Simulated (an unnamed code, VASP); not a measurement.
**Ru: VASP beside the unnamed code**

```xyz
1
Lattice="0.0000 1.9463 1.9463 1.9463 0.0000 1.9463 1.9463 1.9463 0.0000" Properties=species:S:1:pos:R:3 pbc="T T T"
Ru    0.0000    0.0000    0.0000
```

Alike in both runs: task single point; functional PBEsol; k mesh 16 × 16 × 16; occupations gaussian, width 0.1 eV; no spin polarisation.

|  | VASP | unnamed code |
| --- | --- | --- |
| version | VASP 6.6.1 | unnamed code |
| potentials or method | VASP PAW PBE potentials, release 64 (Ru_pv) | scalar-relativistic, plane waves, PAW |
| plane-wave cutoff (eV) | 520 | 420 |
| valence electrons in the cell | 14 | 16 |

```tsv
	VASP	unnamed code	unnamed code less VASP
gap on the k mesh at the Fermi level (eV)	none	none	-
pressure (GPa)	-26.3	-26.2	+0.13
```

VASP's potentials were made for PBE, not for PBEsol. A gap of «none» marks a metal or a gap that the smearing closes. With one functional, cell and mesh, what is left measures potentials, basis and numerics. VASP's potentials hold 14 valence electrons a cell and the unnamed code's 16, so a difference there can come from the potentials and not from the codes.

Time and hardware:

|  | VASP | unnamed code |
| --- | --- | --- |
| wall time | not given | 3.6 s |
| run on | 1 core | 1 thread |
| processor | Intel Xeon 6975P-C (Granite Rapids) | not recorded |
| launch command | `mpirun -np 1 vasp_std > vasp.out` | `dft run input.yaml --threads 1 --pin off --max-ram 1331MiB --backend cpu --events-out ev --progress --plain --runs-dir out` |

Each run was timed once on a shared host, so it is rough. A time includes anything else that the run computed. The unnamed code was a development build. These times show the scale of the cost.
